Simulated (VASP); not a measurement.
KGeIr, 3 atoms in the cell. The cell holds a sheet with vacuum, 3 atoms: a = 4.942 Å, b = 4.942 Å, c = 17.000 Å, α = 90.00°, β = 90.00°, γ = 90.00°. 

| Property | Result |
| --- | --- |
| Program | VASP 6.6.1 |
| Task | single point |
| Functional | PBE |
| Potentials or basis | VASP PAW PBE potentials, release 64 (K_sv, Ge_d, Ir) |
| Cutoff | 410 eV |
| k mesh | 4 × 4 × 1 |
| Occupations | gaussian, width 0.1 eV |
| Spin | no spin polarisation |
| Dipole correction | yes |
| Further INCAR settings | ALGO = Normal; EDIFF = 1e-06; NBANDS = 23; NELMDL = -8 |

Potentials or basis: VASP PAW PBE potentials, release 64 (K_sv, Ge_d, Ir).

Command:

```console
$ cat potpaw_PBE.64/K_sv/POTCAR potpaw_PBE.64/Ge_d/POTCAR potpaw_PBE.64/Ir/POTCAR > POTCAR
$ mpirun -np 1 vasp_std > vasp.out
```

Hardware: 1 thread of Intel Xeon 8481C, on a shared host.

Problem. How long does it take, and how much memory?

Solution. Wall time 88 s on 1 thread of Intel Xeon 8481C, on a shared host, peak memory 0.4 GiB. Counts: scf iterations 26, k points 6.
